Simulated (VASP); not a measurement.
# W3S in VASP: relaxation of the atoms with PBE

Aim: the relaxation of the atoms of W3S with PBE.

Everything below comes from runs of VASP 6.6.1. Logs are shortened: lines on timing, memory, paths and dates and some standing lists are left out, and cuts for length are marked.

**1. The cell of the first run**

The cell holds a slab with vacuum, 4 atoms: a = 2.855 Å, b = 2.855 Å, c = 20.197 Å, α = 90.00°, β = 90.00°, γ = 120.00°.

**2. Relaxation of the atoms, PBE**

Contents of INCAR:

```
  ALGO = Fast
  DIPOL = 0.5 0.5 0.370
  EDIFF = 1E-7
  EDIFFG = -0.025
  ENCUT = 520
  GGA = PE
  IBRION = 2
  IDIPOL = 3
  ISIF = 2
  ISMEAR = 0
  LASPH = T
  LCHARG = F
  LDIPOL = T
  LREAL = F
  LWAVE = F
  NELM = 80
  NSW = 36
  PREC = Accurate
  SIGMA = 0.1
```

Contents of KPOINTS:

```
k-points
0
Gamma
  9 9 1
```

Contents of POSCAR:

```
W3S
1.0
    2.8547213223      0.0000000000      0.0000000000
   -1.4273606611      2.4722611858      0.0000000000
    0.0000000000      0.0000000000     20.1973423488
W S
3 1
Selective dynamics
Direct
    0.6666666667      0.3333333333      0.1980458583  F F F
    0.3333333333      0.6666666667      0.3143385345  F F F
    0.0000000000      0.0000000000      0.4306181575  F F F
    0.0000000000      0.3333333333      0.5355941383  F F T
```

Potentials or basis: VASP PAW PBE potentials, release 64 (W_sv, S).

On the command line:

```bash
$ cat potpaw_PBE.64/W_sv/POTCAR potpaw_PBE.64/S/POTCAR > POTCAR
$ mpirun -np 1 vasp_std > vasp.out
```

OUTCAR:

```text
EDIFF = 1E-7
   EDIFFG = -0.025
   ENCUT = 520
   GGA = PE
   IBRION = 2
   ISIF = 2
   ISMEAR = 0
   LASPH = T
   LREAL = F
   NELM = 80
   NSW = 36
   PREC = Accurate

 ion  position               nearest neighbor table
   1  0.667  0.333  0.198-   2 2.87   2 2.87   2 2.87
   2  0.333  0.667  0.314-   3 2.87   3 2.87   3 2.87   1 2.87   1 2.87   1 2.87
   3  0.000  0.000  0.431-   4 2.32   4 2.85   2 2.87   2 2.87   2 2.87
   4  0.000  0.333  0.536-   3 2.32   3 2.85

  LATTYP: Found a hexagonal cell.
 ALAT       =     2.8547213223
 C/A-ratio  =     7.0750662038

  Lattice vectors:

 A1 = (   2.8547213223,   0.0000000000,   0.0000000000)
 A2 = (  -1.4273606611,   2.4722611858,   0.0000000000)
 A3 = (   0.0000000000,   0.0000000000,  20.1973423488)

Analysis of symmetry for initial positions (statically):
=====================================================================
 Subroutine PRICEL returns:
 Original cell was already a primitive cell.

 Routine SETGRP: Setting up the symmetry group for a
 hexagonal supercell.

 Subroutine GETGRP returns: Found  1 space group operations
 (whereof  1 operations were pure point group operations)
 out of a pool of 24 trial point group operations.

The static configuration has the point symmetry C_1 .

Analysis of symmetry for dynamics (positions and initial velocities):
=====================================================================
 Subroutine PRICEL returns:
 Original cell was already a primitive cell.

 Routine SETGRP: Setting up the symmetry group for a
 hexagonal supercell.

 Subroutine GETGRP returns: Found  1 space group operations
 (whereof  1 operations were pure point group operations)
 out of a pool of 24 trial point group operations.

The dynamic configuration has the point symmetry C_1 .

Analysis of constrained symmetry for selective dynamics:
=====================================================================
 Subroutine PRICEL returns:
 Original cell was already a primitive cell.

 Routine SETGRP: Setting up the symmetry group for a
 hexagonal supercell.

 Subroutine GETGRP returns: Found  1 space group operations
 (whereof  1 operations were pure point group operations)
 out of a pool of 24 trial point group operations.

The constrained configuration has the point symmetry C_1 .

 Subroutine INISYM returns: Found  1 space group operations
 (whereof  1 operations are pure point group operations),
 and found     1 'primitive' translations

----------------------------------------------------------------------------------------

                                     Primitive cell

  volume of cell :     142.5451

  direct lattice vectors                    reciprocal lattice vectors
     2.854721322  0.000000000  0.000000000     0.350296890  0.202244004  0.000000000
    -1.427360661  2.472261186  0.000000000     0.000000000  0.404488007  0.000000000
     0.000000000  0.000000000 20.197342349     0.000000000  0.000000000  0.049511465

  length of vectors
     2.854721322  2.854721322 20.197342349     0.404488007  0.404488007  0.049511465

  position of ions in fractional coordinates (direct lattice)
     0.666666667  0.333333333  0.198045858
     0.333333333  0.666666667  0.314338535
     0.000000000  0.000000000  0.430618157
     1.000000000  0.333333333  0.535594138

  ion indices of the primitive-cell ions
   primitive index   ion index
                 1           1
                 2           2
                 3           3
                 4           4

----------------------------------------------------------------------------------------

 KPOINTS: k-points

Automatic generation of k-mesh.
 Grid dimensions read from file:
 generate k-points for:    9    9    1

 Generating k-lattice:

  Cartesian coordinates                     Fractional coordinates (reciprocal lattice)
     0.038921877  0.022471556  0.000000000     0.111111111 -0.000000000  0.000000000
     0.000000000  0.044943112  0.000000000     0.000000000  0.111111111  0.000000000
     0.000000000  0.000000000  0.049511465     0.000000000  0.000000000  1.000000000

  Length of vectors
     0.044943112  0.044943112  0.049511465

  Shift w.r.t. Gamma in fractional coordinates (k-lattice)
     0.000000000  0.000000000  0.000000000

 Subroutine IBZKPT returns following result:
 ===========================================

 Found     41 irreducible k-points:

 Following reciprocal coordinates:
            Coordinates               Weight
  0.000000  0.000000  0.000000      1.000000
  0.111111  0.000000  0.000000      2.000000
  0.000000  0.111111  0.000000      2.000000
 -0.111111  0.111111  0.000000      2.000000
  0.222222  0.000000  0.000000      2.000000
  0.000000  0.222222  0.000000      2.000000
[... 16 lines left out ...]
  0.333333  0.111111  0.000000      2.000000
 -0.111111  0.444444  0.000000      2.000000
 [... further k-points ...]
   k-points           NKPTS =     41   k-points in BZ     NKDIM =     41   number of bands    NBANDS=     28
   number of dos      NEDOS =    301   number of ions     NIONS =      4
   total plane-waves  NPLWV =  86400
   dimension x,y,z NGX =    24 NGY =   24 NGZ =  150
   dimension x,y,z NGXF=    48 NGYF=   48 NGZF=  300
   ions per type =               3   1
   NGX,Y,Z   is equivalent  to a cutoff of  13.98, 13.98, 12.35 a.u.
   NGXF,Y,Z  is equivalent  to a cutoff of  27.95, 27.95, 24.69 a.u.
 SYSTEM =  unknown system
   PREC   = accura    normal or accurate (medium, high low for compatibility)
   ISTART =      0    job   : 0-new  1-cont  2-samecut
   ICHARG =      2    charge: 1-file 2-atom 10-const
   ISPIN  =      1    spin polarized calculation?
   LNONCOLLINEAR =      F non collinear calculations
   LSORBIT =      F    spin-orbit coupling
   LASPH  =      T    aspherical Exc in radial PAW
   ENCUT  =  520.0 eV  38.22 Ry    6.18 a.u.   5.31  5.31 37.55*2*pi/ulx,y,z
   NELM   =     80;   NELMIN=  2; NELMDL= -5     # of ELM steps
   EDIFF  = 0.1E-06   stopping-criterion for ELM
   LREAL  =      F    real-space projection
   EDIFFG = -.3E-01   stopping-criterion for IOM
   NSW    =     36    number of steps for IOM
   IBRION =      2    ionic relax: 0-MD 1-quasi-New 2-CG
   NFREE  =      1    steps in history (QN), initial steepest desc. (CG)
   ISIF   =      2    stress and relaxation
   ISYM   =      2    0-nonsym 1-usesym 2-fastsym
   POTIM  = 0.5000    time-step for ionic-motion
   TEBEG  =    0.0;   TEEND  =   0.0 temperature during run
   PSTRESS=    0.0 pullay stress
   NELECT =      48.0000    total number of electrons
   NUPDOWN=      -1.0000    fix difference up-down
   EMIN   =  10.00;   EMAX   =-10.00  energy-range for DOS
   EFERMI =   0.00;   METHOD = LEGACY
   ISMEAR =     0;   SIGMA  =   0.10  broadening in eV -4-tet -1-fermi 0-gaus
   EFERMI_NEDOS =   21; number of points for ismear=-14 and -15
   IALGO  =     68    algorithm
   IMIX   =      4    mixing-type and parameters
     AMIX     =   0.40;   BMIX     =  1.00
     AMIX_MAG =   1.60;   BMIX_MAG =  1.00
  volume/ion in A,a.u.               =      35.64       240.49
  Fermi-wavevector in a.u.,A,eV,Ry     =   1.138950  2.152303 17.649559  1.297206
  Thomas-Fermi vector in A             =   2.275653
   LORBIT       =      0    0 simple, 1 ext, 2 COOP (PROOUT), +10 PAW based schemes
   GGA     = PE    functional components
   LHFCALC =     F    Hartree Fock is set to
   AEXX    =    0.0000 exact exchange contribution
   IVDW    =     0    specifies the selected vdW correction
   LEPSILON=     F    determine dielectric tensor
   LRPA    =     F    only Hartree local field effects (RPA)
 conjugate gradient relaxation of ions
 non-spin polarized calculation
 RMM-DIIS sequential band-by-band and
 Gauss-broadening in eV      SIGMA  =   0.10
  energy-cutoff  :      520.00
  volume of cell :      142.55
 maximum number of plane-waves:      3867
 NGX is ok and might be reduce to    24
   NGX = 11   NGY = 11   NGZ = 75

 dipolmoment           0.000000      0.000000      0.000574 electrons x Angstroem

--------------------------------------- Ionic step        1  -------------------------------------------

 number of electron      48.0000001 magnetization

 Free energy of the ion-electron system (eV)
  ---------------------------------------------------
  ext. energy  EPLUGINS =         0.00000000
  ---------------------------------------------------
  free energy    TOTEN  =       -39.83676390 eV

  energy without entropy =      -39.81574398  energy(sigma->0) =      -39.82625394

------------------------ aborting loop because EDIFF is reached ----------------------------------------

  FORCE on cell =-STRESS in cart. coord.  units (eV):
  Direction    XX          YY          ZZ          XY          YZ          ZX
  --------------------------------------------------------------------------------------
  -------------------------------------------------------------------------------------
  Total       -1.9171811     -2.8907498     -1.5505000      0.1640282      1.4658253     -0.7956683
  in kB      -21.5487174    -32.4914273    -17.4272978      1.8436429     16.4755721     -8.9431465
  external PRESSURE =     -23.8224808 kB  Pullay stress =       0.0000000 kB

 VOLUME and BASIS-vectors are now :
 -----------------------------------------------------------------------------
  energy-cutoff  :      520.00
  volume of cell :      142.55
      direct lattice vectors                 reciprocal lattice vectors
     2.854721322  0.000000000  0.000000000     0.350296890  0.202244004  0.000000000
    -1.427360661  2.472261186  0.000000000     0.000000000  0.404488007  0.000000000
     0.000000000  0.000000000 20.197342349     0.000000000  0.000000000  0.049511465
[... 39 lines left out ...]
 POSITION                                       TOTAL-FORCE (eV/Angst)
 -----------------------------------------------------------------------------------
      1.42736      0.82409      4.00000         0.010939      0.009405     -0.007785
     -0.00000      1.64817      6.34880         0.018247     -0.065655      0.106929
      0.00000      0.00000      8.69734         0.346294     -0.684572      0.229045
     -0.47579      0.82409     10.78932        -0.375481      0.740822     -0.328189
 -----------------------------------------------------------------------------------
    total drift:                                0.000021      0.000023      0.000512

  FREE ENERGIE OF THE ION-ELECTRON SYSTEM (eV)
  ---------------------------------------------------
  free  energy   TOTEN  =       -39.8497620516 eV

  energy  without entropy=      -39.8286530282  energy(sigma->0) =      -39.83920754

--------------------------------------- Ionic step        3  -------------------------------------------

 number of electron      48.0000001 magnetization

 dipolmoment           0.000000      0.000000     -0.017735 electrons x Angstroem

 Free energy of the ion-electron system (eV)
  ---------------------------------------------------
  ext. energy  EPLUGINS =         0.00000000
  ---------------------------------------------------
  free energy    TOTEN  =       -39.85511991 eV

  energy without entropy =      -39.83339839  energy(sigma->0) =      -39.84425915

 E-fermi :   1.9410     XC(G=0):  -6.6745

 val. band max:        1.9317009838   @ k =   0.0000   0.0000   0.0000
 cond. band min:       1.9471010640   @ k =  -0.2222  -0.4444   0.0000
 fundamental gap:      0.0154000802
 Fermi energy:         1.9409928786

 k-point     1 :       0.0000    0.0000    0.0000
  band No.  band energies     occupation
      1     -72.1352      2.00000
      2     -71.8139      2.00000
      3     -71.7583      2.00000
      4     -36.6779      2.00000
      5     -36.2829      2.00000
      6     -35.9089      2.00000
[... 20 lines left out ...]
     27       3.1392      0.00000
[... 691 lines left out ...]
      6     -36.2972      2.00000
[... 20 lines left out ...]
     27       3.6723      0.00000
     28       4.4445      0.00000

 [... further k-points ...]

------------------------ aborting loop because EDIFF is reached ----------------------------------------

 vacuum level on the upper side and lower side of the slab       (xc-potential included)        -0.229         0.120

  FORCE on cell =-STRESS in cart. coord.  units (eV):
  Direction    XX          YY          ZZ          XY          YZ          ZX
  --------------------------------------------------------------------------------------
  -------------------------------------------------------------------------------------
  Total       -1.3440872     -2.3378290     -0.2209497      0.0950924      1.8954783     -0.9785168
  in kB      -15.1072606    -26.2767124     -2.4834285      1.0688186     21.3047829    -10.9983255
  external PRESSURE =     -14.6224672 kB  Pullay stress =       0.0000000 kB

 VOLUME and BASIS-vectors are now :
 -----------------------------------------------------------------------------
  energy-cutoff  :      520.00
  volume of cell :      142.55
      direct lattice vectors                 reciprocal lattice vectors
     2.854721322  0.000000000  0.000000000     0.350296890  0.202244004  0.000000000
    -1.427360661  2.472261186  0.000000000     0.000000000  0.404488007  0.000000000
     0.000000000  0.000000000 20.197342349     0.000000000  0.000000000  0.049511465

 POSITION                                       TOTAL-FORCE (eV/Angst)
 -----------------------------------------------------------------------------------
      1.42736      0.82409      4.00000         0.010475      0.008628     -0.017563
     -0.00000      1.64817      6.34880         0.013910     -0.065329      0.105806
      0.00000      0.00000      8.69734         0.410693     -0.808455     -0.081603
     -0.47579      0.82409     10.75797        -0.435077      0.865155     -0.006641
 -----------------------------------------------------------------------------------
    total drift:                                0.000021      0.000028      0.000433

  FREE ENERGIE OF THE ION-ELECTRON SYSTEM (eV)
  ---------------------------------------------------
  free  energy   TOTEN  =       -39.8551199114 eV

  energy  without entropy=      -39.8333983860  energy(sigma->0) =      -39.84425915

 reached required accuracy - stopping structural energy minimisation

 vacuum level on the upper side and lower side of the slab         6.569         6.923
```

It took 14 min on 1 thread of Oxide Virtual Turin-like, shared host; peak memory 0.33 GiB.

Results:

```yaml
Free_energy: -39.8551 eV
Energy_gained_by_relaxing: 4.6 meV/atom
Ionic_steps: 3
Band_gap_on_the_k_mesh: zero (bands 24 and 25 overlap by 0.82 eV)
```

Step by step:
| step | energy change (eV) | largest force on free atoms (eV/Å) | pressure (GPa) |
| --- | --- | --- | --- |
| 1 | 0.0000 | 0.5857 | -2.38 |
| 2 | -0.0130 | 0.3282 | -1.96 |
| 3 | -0.0184 | 0.0066 | -1.46 |

Final structure:
```
W S
1.0
     2.85472    0.00000    0.00000
    -1.42736    2.47226    0.00000
     0.00000    0.00000   20.19734
W S
3 1
Direct
  0.66667 0.33333 0.19805
  0.33333 0.66667 0.31434
  0.00000 0.00000 0.43062
  0.00000 0.33333 0.53264
```

Levels at points of the mesh, in eV from the Fermi level:
| k point | band 22 | band 23 | band 24 | band 25 | band 26 | band 27 |
| --- | --- | --- | --- | --- | --- | --- |
| (0.00, 0.00, 0.00) | -0.45 | -0.41 | -0.02 | -0.01 | 0.18 | 1.20 |

Caveat: spin-orbit coupling is left out, which moves the levels of the heavy elements.
